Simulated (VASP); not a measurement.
**Zn2O: relaxation of cell and atoms with PBE**

The system is Zn2O.

```xyz
3
Lattice="3.4188 0.0000 0.0000 -1.7094 2.9608 0.0000 0.0000 0.0000 4.0679" Properties=species:S:1:pos:R:3 pbc="T T T"
Zn    0.0000    1.9739    0.0000
Zn    1.7094    0.9869    0.0000
O     0.0000    0.0000    0.0000
```

The cell was generated, and may not be a known phase.

```json
{
 "Program": "VASP 6.6.1",
 "Task": "relaxation of cell and atoms",
 "Functional": "PBE",
 "Potentials or basis": "VASP PAW PBE potentials, release 64 (Zn, O)",
 "Cutoff": "600 eV",
 "k mesh": "7 × 7 × 5",
 "Occupations": "gaussian, width 0.2 eV",
 "Spin": "no spin polarisation",
 "Dipole correction": "no",
 "Further INCAR settings": "ALGO = Normal; EDIFF = 1e-07; IBRION = 2; EDIFFG = -0.08; NSW = 36; ISIF = 3"
}
```

```json
{
  "Relaxed volume": "19.70 Å³/atom",
  "Relaxed cell": "a = 4.109 Å, b = 4.109 Å, c = 4.041 Å, α = 90.00°, β = 90.00°, γ = 120.00°",
  "Space group after relaxing (to 0.1 Å)": "P6/mmm (No. 191)",
  "Energy gained by relaxing": "1601.8 meV/atom",
  "Ionic steps": "5",
  "Pressure after relaxing": "0.0 GPa",
  "Band gap on the k mesh": "0.05 eV (least direct gap 0.66 eV)"
}
```

Stress tensor (GPa, compression positive):
```
 0.10  0.00  0.00
 0.00  0.10  0.00
 0.00  0.00 -0.16
```

The path:
```
step  energy change (eV)  largest force (eV/Å)  pressure (GPa)  volume (Å³)
   1              0.0000                0.0000           79.87        41.18
   2             -1.4143                0.0000          -15.69        91.54
   3             -4.7710                0.0000           -3.15        61.37
   4             -4.7976                0.0000           -1.60        60.18
   5             -4.8055                0.0000            0.01        59.09
```

Final structure:
```yaml
crystal:
  lattice:
    - [4.10892, 0.00000, 0.00000]
    - [-2.05446, 3.55843, 0.00000]
    - [0.00000, 0.00000, 4.04138]
  atoms:
    - { symbol: Zn, position: [0.33333, 0.66667, 0.00000] }
    - { symbol: Zn, position: [0.66667, 0.33333, 0.00000] }
    - { symbol: O, position: [0.00000, 0.00000, 0.00000] }
```

Levels at points of the mesh, in eV from the valence-band top:
| k point | band 12 | band 13 | band 14 | band 15 | band 16 | band 17 | band 18 | band 19 |
| --- | --- | --- | --- | --- | --- | --- | --- | --- |
| (0.00, 0.00, 0.00) | -5.88 | -3.40 | -3.40 | -3.30 | 2.81 | 2.81 | 3.43 | 4.89 |

Wall time 2.6 min on 1 thread of Intel(R) Xeon(R) Processor (Emerald Rapids), on a shared host, peak memory 0.17 GiB.

Caveat: the volume moved by over 15 % at a fixed basis, so the end points are rough; the smearing spreads over this small gap. A k mesh can miss the band edges.
